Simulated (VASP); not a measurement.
Crystal: In.

```
In
1.0
     3.33548    0.00000    0.00000
    -1.66774    2.88861    0.00000
     0.00000    0.00000    5.50914
In
2
Direct
  0.66667 0.33333 0.75000
  0.33333 0.66667 0.25000
```

This isn't the form of In at room conditions, which is tetragonal.

* Program: VASP 6.6.1
* Task: relaxation of cell and atoms
* Functional: PBEsol-based screened hybrid with 25 % exact exchange
* Potentials or basis: VASP PAW PBE potentials, release 64 (In_d)
* Cutoff: 600 eV
* k mesh: 5 × 5 × 3
* Occupations: fermi-dirac, width 0.05 eV
* Spin: no spin polarisation

At the start: pressure -1.7 GPa; volume 26.54 Å³/atom.

**Question.** Where does the relaxation end?

**Answer.** Over 5 steps the energy falls by 6.0 meV/atom and the volume is 25.49 Å³/atom (-3.9 %); space group P6_3/mmc (No. 194, to 0.1 Å) before and after.

The path:
```csv
step,energy change (eV),largest force (eV/Å),pressure (GPa),volume (Å³)
1,0.0000,0.0000,-1.74,53.08
2,-0.0121,0.0000,0.05,50.89
3,-0.0121,0.0000,0.00,50.97
4,-0.0121,0.0000,-0.04,51.01
5,-0.0121,0.0000,-0.03,50.99
```

Final structure:
```xyz
2
Lattice="3.2876 0.0000 0.0000 -1.6438 2.8471 0.0000 0.0000 0.0000 5.4472" Properties=species:S:1:pos:R:3 pbc="T T T"
In    1.6438    0.9490    4.0854
In    0.0000    1.8981    1.3618
```

Caveat: the k points lie up to 0.44 Å⁻¹ apart in the final cell, too coarse for converged energies and pressures of a metal; the PAW data sets were made with another functional, which shifts forces and pressure a little.

Cost: the VASP run behind this (2 atoms in its input) took 2.3 h of wall time on one MPI rank of virtual AMD Turin. Launch command: `mpirun -np 1 vasp_std > vasp.out`. The host was shared with other jobs, which can slow a run.
